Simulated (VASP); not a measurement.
Set up this calculation in VASP 6.6.1, as the native input.

```
Task                   : single point
Functional             : LDA
Potentials or basis    : VASP PAW LDA potentials, release 64 (Hf_pv, O)
Cutoff                 : 600 eV
k mesh                 : 8 × 8 × 8
Occupations            : gaussian, width 0.05 eV
Spin                   : no spin polarisation
Dipole correction      : no
Further INCAR settings : ALGO = Normal; EDIFF = 1e-06; NBANDS = 18
```

The structure of HfO2 lies in POSCAR:

```
HfO2
1.0
    0.0000000000      2.5299344987      2.4425315325
    2.5299344987      0.0000000000      2.4425315325
    2.5299344987      2.5299344987      0.0000000000
Hf O
1 2
Direct
   -0.0014086314      0.0014086314      0.0014086314
    0.2578574850      0.2421425150      0.2421425150
    0.7578574850      0.7421425150      0.7421425150
```

This cell differs from its parent crystal: atoms displaced along a vibrational mode, the cell strained.

The input as run:

INCAR

```
SYSTEM = HfO2
PREC = Accurate
ENCUT = 600
EDIFF = 1E-6
ISMEAR = 0
SIGMA = 0.05
LREAL = .False.
LASPH = .True.
NELM = 120
ALGO = Normal
ISIF = 2
LWAVE = .False.
LCHARG = .True.
GGA = CA
LELF = .True.
LVHAR = .True.
NBANDS = 18
GGA_COMPAT = .False.
```

KPOINTS

```
Automatic mesh
0
Gamma
  8 8 8
  0 0 0
```

Potentials or basis: VASP PAW LDA potentials, release 64 (Hf_pv, O).

The run is started by

```sh
$ cat potpaw_LDA.64/Hf_pv/POTCAR potpaw_LDA.64/O/POTCAR > POTCAR
$ mpirun -np 1 vasp_std > vasp.out
```

It gave:

```json
{
 "Pressure": "-3.1 GPa",
 "Largest force": "0.282 eV/Å",
 "Band gap on the k mesh": "3.33 eV (least direct gap 3.41 eV)"
}
```

Caveat: the cell differs from its parent crystal (atoms displaced along a vibrational mode, the cell strained); the stress differs along the axes, from -9 to 8 GPa; spin-orbit coupling is left out, which moves the levels of the heavy elements.

It took 78 s on 1 thread of Intel Xeon 8481C, on a shared host, peak memory 0.19 GiB.
